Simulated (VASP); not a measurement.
# BaH2 (Pnma) in VASP: single point with r2SCAN

Aim: the single point of BaH2 with r2SCAN.

Everything below comes from runs of VASP 6.6.1. Logs are shortened: lines on timing, memory, paths and dates and some standing lists are left out, and cuts for length are marked.

## 1. The cell of the first run

Symmetry: Pnma, No. 62, orthorhombic system. Conventional cell: a = 6.802 Å, b = 4.150 Å, c = 7.862 Å, α = 90.00°, β = 90.00°, γ = 90.00°. Ba (site symmetry m) has 9 H at 2.60 to 3.00 Å within 3.4 Å. H (site symmetry m) has 5 Ba at 2.80 to 3.00 Å and 10 H at 3.09 to 3.57 Å within 3.7 Å. Within 3.4 Å of H (site symmetry m) lie 4 Ba at 2.60 to 2.64 Å and 8 H at 3.08 to 3.27 Å.

## 2. Single point, r2SCAN

POSCAR

```
BaH2
1.0
    6.8023252939      0.0000000000      0.0000000000
    0.0000000000      4.1495820931      0.0000000000
    0.0000000000      0.0000000000      7.8616013994
Ba H
4 8
Direct
    0.2607480919      0.2500000000      0.8866125857
    0.2392519081      0.7500000000      0.3866125857
    0.7607480919      0.2500000000      0.6133874143
    0.7392519081      0.7500000000      0.1133874143
    0.0284037035      0.2500000000      0.1807041512
    0.4715962965      0.7500000000      0.6807041512
    0.5284037035      0.2500000000      0.3192958488
    0.9715962965      0.7500000000      0.8192958488
    0.6456553518      0.2500000000      0.9290238357
    0.8543446482      0.7500000000      0.4290238357
    0.1456553518      0.2500000000      0.5709761643
    0.3543446482      0.7500000000      0.0709761643
```

INCAR.step1

```
  PREC = Accurate
  ENCUT = 520
  ISMEAR = -1
  SIGMA = 0.02
  LREAL = F
  LASPH = T
  NELM = 100
  NBANDS = 36
  GGA = PE
  ALGO = Normal
  EDIFF = 1E-4
  LWAVE = T
  LCHARG = F
```

INCAR.step2

```
  PREC = Accurate
  ENCUT = 520
  EDIFF = 1E-6
  ISMEAR = -1
  SIGMA = 0.02
  LREAL = F
  LASPH = T
  NELM = 100
  ALGO = Normal
  ISIF = 2
  LWAVE = F
  LCHARG = F
  METAGGA = R2SCAN
  LMIXTAU = T
  NBANDS = 36
  ISTART = 1
```

KPOINTS

```
regular mesh
0
Gamma
  4 6 4
```

Potentials or basis: VASP PAW PBE potentials, release 64 (Ba_sv, H).

Started as:

```console
> cat potpaw_PBE.64/Ba_sv/POTCAR potpaw_PBE.64/H/POTCAR > POTCAR
> cp INCAR.step1 INCAR
> mpirun -np 1 vasp_std > vasp.out
> cp INCAR.step2 INCAR
> mpirun -np 1 vasp_std > vasp.out
```

OUTCAR:

```text
PREC = Accurate
   ENCUT = 520
   EDIFF = 1E-6
   ISMEAR = -1
   LREAL = F
   LASPH = T
   NELM = 100
   ISIF = 2
   METAGGA = R2SCAN
   ISTART = 1

 ion  position               nearest neighbor table
   1  0.261  0.250  0.887-  11 2.60  12 2.61  12 2.61   9 2.64   5 2.80   3 4.02   3 4.02   4 4.25
                             4 4.25   2 4.45   2 4.45   2 4.45   2 4.45   4 4.48   4 4.48
   2  0.239  0.750  0.387-  12 2.60  11 2.61  11 2.61  10 2.64   6 2.80   4 4.02   4 4.02   3 4.25
                             3 4.25   1 4.45   1 4.45   1 4.45   1 4.45   3 4.48   3 4.48
   3  0.761  0.250  0.613-   9 2.60  10 2.61  10 2.61  11 2.64   7 2.80   1 4.02   1 4.02   2 4.25
                             2 4.25   4 4.45   4 4.45   4 4.45   4 4.45   2 4.48   2 4.48
   4  0.739  0.750  0.113-  10 2.60   9 2.61   9 2.61  12 2.64   8 2.80   2 4.02   2 4.02   1 4.25
                             1 4.25   3 4.45   3 4.45   3 4.45   3 4.45   1 4.48   1 4.48
   5  0.028  0.250  0.181-   1 2.80
   6  0.472  0.750  0.681-   2 2.80
   7  0.528  0.250  0.319-   3 2.80
   8  0.972  0.750  0.819-   4 2.80
   9  0.646  0.250  0.929-   3 2.60   4 2.61   4 2.61   1 2.64
  10  0.854  0.750  0.429-   4 2.60   3 2.61   3 2.61   2 2.64
  11  0.146  0.250  0.571-   1 2.60   2 2.61   2 2.61   3 2.64
  12  0.354  0.750  0.071-   2 2.60   1 2.61   1 2.61   4 2.64

  LATTYP: Found a simple orthorhombic cell.
 ALAT       =     4.1495820931
 B/A-ratio  =     1.6392796049
 C/A-ratio  =     1.8945525653

  Lattice vectors:

 A1 = (   0.0000000000,  -4.1495820931,   0.0000000000)
 A2 = (   6.8023252939,   0.0000000000,   0.0000000000)
 A3 = (   0.0000000000,   0.0000000000,   7.8616013994)

Analysis of symmetry for initial positions (statically):
=====================================================================
 Subroutine PRICEL returns:
 Original cell was already a primitive cell.

 Routine SETGRP: Setting up the symmetry group for a
 simple orthorhombic supercell.

 Subroutine GETGRP returns: Found  8 space group operations
 (whereof  2 operations were pure point group operations)
 out of a pool of  8 trial point group operations.

The static configuration has the point symmetry S_2 .
 The point group associated with its full space group is D_2h.

Analysis of symmetry for dynamics (positions and initial velocities):
=====================================================================
 Subroutine PRICEL returns:
 Original cell was already a primitive cell.

 Routine SETGRP: Setting up the symmetry group for a
 simple orthorhombic supercell.

 Subroutine GETGRP returns: Found  8 space group operations
 (whereof  2 operations were pure point group operations)
 out of a pool of  8 trial point group operations.

The dynamic configuration has the point symmetry S_2 .
 The point group associated with its full space group is D_2h.

 Subroutine INISYM returns: Found  8 space group operations
 (whereof  2 operations are pure point group operations),
 and found     1 'primitive' translations

----------------------------------------------------------------------------------------

                                     Primitive cell

  volume of cell :     221.9079

  direct lattice vectors                    reciprocal lattice vectors
     6.802325294  0.000000000  0.000000000     0.147008553  0.000000000  0.000000000
     0.000000000  4.149582093  0.000000000     0.000000000  0.240988123  0.000000000
     0.000000000  0.000000000  7.861601399     0.000000000  0.000000000  0.127200547

  length of vectors
     6.802325294  4.149582093  7.861601399     0.147008553  0.240988123  0.127200547

  position of ions in fractional coordinates (direct lattice)
     0.260748092  0.250000000  0.886612586
     0.239251908  0.750000000  0.386612586
     0.760748092  0.250000000  0.613387414
     0.739251908  0.750000000  0.113387414
     0.028403703  0.250000000  0.180704151
     0.471596297  0.750000000  0.680704151
     0.528403703  0.250000000  0.319295849
     0.971596297  0.750000000  0.819295849
     0.645655352  0.250000000  0.929023836
     0.854344648  0.750000000  0.429023836
     0.145655352  0.250000000  0.570976164
     0.354344648  0.750000000  0.070976164

  ion indices of the primitive-cell ions
   primitive index   ion index
                 1           1
                 2           2
                 3           3
                 4           4
                 5           5
                 6           6
                 7           7
                 8           8
                 9           9
                10          10
                11          11
                12          12

----------------------------------------------------------------------------------------

 KPOINTS: regular mesh

Automatic generation of k-mesh.
 Grid dimensions read from file:
 generate k-points for:    4    6    4

 Generating k-lattice:

  Cartesian coordinates                     Fractional coordinates (reciprocal lattice)
     0.036752138  0.000000000  0.000000000     0.250000000  0.000000000  0.000000000
     0.000000000  0.040164687  0.000000000     0.000000000  0.166666667  0.000000000
     0.000000000  0.000000000  0.031800137     0.000000000  0.000000000  0.250000000

  Length of vectors
     0.036752138  0.040164687  0.031800137

  Shift w.r.t. Gamma in fractional coordinates (k-lattice)
     0.000000000  0.000000000  0.000000000

 Subroutine IBZKPT returns following result:
 ===========================================

 Found     36 irreducible k-points:

 Following reciprocal coordinates:
            Coordinates               Weight
  0.000000  0.000000  0.000000      1.000000
  0.250000  0.000000  0.000000      2.000000
  0.500000  0.000000  0.000000      1.000000
  0.000000  0.166667  0.000000      2.000000
  0.250000  0.166667  0.000000      4.000000
  0.500000  0.166667  0.000000      2.000000
[... 16 lines left out ...]
  0.250000  0.500000  0.250000      4.000000
  0.500000  0.500000  0.250000      2.000000
 [... further k-points ...]
   k-points           NKPTS =     36   k-points in BZ     NKDIM =     36   number of bands    NBANDS=     36
   number of dos      NEDOS =    301   number of ions     NIONS =     12
   total plane-waves  NPLWV = 103680
   dimension x,y,z NGX =    54 NGY =   32 NGZ =   60
   dimension x,y,z NGXF=   108 NGYF=   64 NGZF=  120
   ions per type =               4   8
   NGX,Y,Z   is equivalent  to a cutoff of  13.20, 12.82, 12.69 a.u.
   NGXF,Y,Z  is equivalent  to a cutoff of  26.39, 25.64, 25.38 a.u.
 SYSTEM =  unknown system
   PREC   = accura    normal or accurate (medium, high low for compatibility)
   ISTART =      1    job   : 0-new  1-cont  2-samecut
   ICHARG =      0    charge: 1-file 2-atom 10-const
   ISPIN  =      1    spin polarized calculation?
   LNONCOLLINEAR =      F non collinear calculations
   LSORBIT =      F    spin-orbit coupling
   LASPH  =      T    aspherical Exc in radial PAW
   ENCUT  =  520.0 eV  38.22 Ry    6.18 a.u.  12.65  7.72 14.62*2*pi/ulx,y,z
   NELM   =    100;   NELMIN=  2; NELMDL=  0     # of ELM steps
   EDIFF  = 0.1E-05   stopping-criterion for ELM
   LREAL  =      F    real-space projection
   EDIFFG = 0.1E-04   stopping-criterion for IOM
   NSW    =      0    number of steps for IOM
   IBRION =     -1    ionic relax: 0-MD 1-quasi-New 2-CG
   NFREE  =      0    steps in history (QN), initial steepest desc. (CG)
   ISIF   =      2    stress and relaxation
   ISYM   =      2    0-nonsym 1-usesym 2-fastsym
   POTIM  = 0.5000    time-step for ionic-motion
   TEBEG  =    0.0;   TEEND  =   0.0 temperature during run
   PSTRESS=    0.0 pullay stress
   NELECT =      48.0000    total number of electrons
   NUPDOWN=      -1.0000    fix difference up-down
   EMIN   =  10.00;   EMAX   =-10.00  energy-range for DOS
   EFERMI =   0.00;   METHOD = LEGACY
   ISMEAR =    -1;   SIGMA  =   0.02  broadening in eV -4-tet -1-fermi 0-gaus
   EFERMI_NEDOS =   21; number of points for ismear=-14 and -15
   IALGO  =     38    algorithm
   IMIX   =      4    mixing-type and parameters
     AMIX     =   0.40;   BMIX     =  1.00
     AMIX_MAG =   1.60;   BMIX_MAG =  1.00
  volume/ion in A,a.u.               =      18.49       124.79
  Fermi-wavevector in a.u.,A,eV,Ry     =   0.982723  1.857077 13.139743  0.965744
  Thomas-Fermi vector in A             =   2.113827
   LORBIT       =      0    0 simple, 1 ext, 2 COOP (PROOUT), +10 PAW based schemes
   METAGGA = R2SCAN    functional components
   LHFCALC =     F    Hartree Fock is set to
   AEXX    =    0.0000 exact exchange contribution
   IVDW    =     0    specifies the selected vdW correction
   LEPSILON=     F    determine dielectric tensor
   LRPA    =     F    only Hartree local field effects (RPA)
 non-spin polarized calculation
  energy-cutoff  :      520.00
  volume of cell :      221.91
 maximum number of plane-waves:      6015
 NGX is ok and might be reduce to    54

 number of electron      48.0000001 magnetization

 Free energy of the ion-electron system (eV)
  ---------------------------------------------------
  ext. energy  EPLUGINS =         0.00000000
  ---------------------------------------------------
  free energy    TOTEN  =      -140.76221432 eV

  energy without entropy =     -140.76221432  energy(sigma->0) =     -140.76221432

 E-fermi :   0.1124     XC(G=0):  -8.7253

 val. band max:       -0.3066730708   @ k =   0.2500   0.0000   0.0000
 cond. band min:       3.0097105597   @ k =   0.5000   0.3333   0.0000
 fundamental gap:      3.3163836306
 Fermi energy:         0.1123779670

 k-point     1 :       0.0000    0.0000    0.0000
  band No.  band energies     occupation
      1     -27.1238      2.00000
      2     -27.0451      2.00000
      3     -27.0357      2.00000
      4     -27.0260      2.00000
      5     -12.4504      2.00000
      6     -12.2228      2.00000
[... 28 lines left out ...]
     35       6.2136      0.00000
     36       6.2259      0.00000
[... 866 lines left out ...]
      6     -12.3026      2.00000
[... 28 lines left out ...]
     35       6.3460      0.00000
     36       6.3460      0.00000

 [... further k-points ...]

------------------------ aborting loop because EDIFF is reached ----------------------------------------

  FORCE on cell =-STRESS in cart. coord.  units (eV):
  Direction    XX          YY          ZZ          XY          YZ          ZX
  --------------------------------------------------------------------------------------
  -------------------------------------------------------------------------------------
  Total        0.5955370      0.6082661      0.6044386      0.0000000      0.0000000      0.0000000
  in kB        4.2997831      4.3916873      4.3640525      0.0000000      0.0000000      0.0000000
  external PRESSURE =       4.3518409 kB  Pullay stress =       0.0000000 kB

 VOLUME and BASIS-vectors are now :
 -----------------------------------------------------------------------------
  energy-cutoff  :      520.00
  volume of cell :      221.91
      direct lattice vectors                 reciprocal lattice vectors
     6.802325294  0.000000000  0.000000000     0.147008553  0.000000000  0.000000000
     0.000000000  4.149582093  0.000000000     0.000000000  0.240988123  0.000000000
     0.000000000  0.000000000  7.861601399     0.000000000  0.000000000  0.127200547

 POSITION                                       TOTAL-FORCE (eV/Angst)
 -----------------------------------------------------------------------------------
      1.77369      1.03740      6.97019        -0.014237     -0.000000     -0.004815
      1.62747      3.11219      3.03939         0.014237     -0.000000     -0.004815
      5.17486      1.03740      4.82221        -0.014237      0.000000      0.004815
      5.02863      3.11219      0.89141         0.014237      0.000000      0.004815
      0.19321      1.03740      1.42062         0.002371      0.000000     -0.000360
      3.20795      3.11219      5.35142        -0.002371     -0.000000     -0.000360
      3.59437      1.03740      2.51018         0.002371      0.000000      0.000360
      6.60911      3.11219      6.44098        -0.002371     -0.000000      0.000360
      4.39196      1.03740      7.30362         0.001127      0.000000      0.000523
      5.81153      3.11219      3.37281        -0.001127      0.000000      0.000523
      0.99080      1.03740      4.48879         0.001127     -0.000000     -0.000523
      2.41037      3.11219      0.55799        -0.001127      0.000000     -0.000523
 -----------------------------------------------------------------------------------
    total drift:                                0.000000      0.000000     -0.000000

  FREE ENERGIE OF THE ION-ELECTRON SYSTEM (eV)
  ---------------------------------------------------
  free  energy   TOTEN  =      -140.7622143239 eV

  energy  without entropy=     -140.7622143238  energy(sigma->0) =     -140.76221432
```

It took 35 min on 1 thread of AMD EPYC 7R13, shared host; peak memory 0.49 GiB.

What came out:

| Property | Result |
| --- | --- |
| Free energy | -140.7622 eV |
| Pressure | 0.4 GPa |
| Largest force | 0.015 eV/Å |
| Band gap on the k mesh | 3.32 eV (least direct gap 3.84 eV) |

Forces in eV/Å, atoms in the order of the input:
```
Ba  -0.014  0.000 -0.005
Ba   0.014  0.000 -0.005
Ba  -0.014  0.000  0.005
Ba   0.014  0.000  0.005
H    0.002  0.000  0.000
H   -0.002  0.000  0.000
H    0.002  0.000  0.000
H   -0.002  0.000  0.000
H    0.001  0.000  0.001
H   -0.001  0.000  0.001
H    0.001  0.000 -0.001
H   -0.001  0.000 -0.001
```

Levels at points of the mesh, in eV from the valence-band top:
```
           k point  band 22  band 23  band 24  band 25  band 26  band 27
(0.00, 0.00, 0.00)    -0.58    -0.23    -0.01     4.02     4.42     4.58
(0.50, 0.00, 0.00)    -0.57    -0.08    -0.08     3.82     3.82     4.34
(0.00, 0.50, 0.00)    -0.87    -0.85    -0.85     3.85     3.85     4.15
(0.50, 0.50, 0.00)    -0.74    -0.74    -0.74     3.69     3.69     3.69
(0.00, 0.00, 0.50)    -0.51    -0.27    -0.27     3.83     3.83     4.27
(0.50, 0.00, 0.50)    -0.66    -0.34    -0.34     3.83     3.83     3.93
(0.00, 0.50, 0.50)    -1.16    -0.51    -0.51     4.03     4.03     4.84
(0.50, 0.50, 0.50)    -0.63    -0.63    -0.63     3.97     3.97     3.97
```

Caveat: the PAW data sets were made with another functional, which shifts forces and pressure a little; spin-orbit coupling is left out, which moves the levels of the heavy elements. A k mesh can miss the band edges.
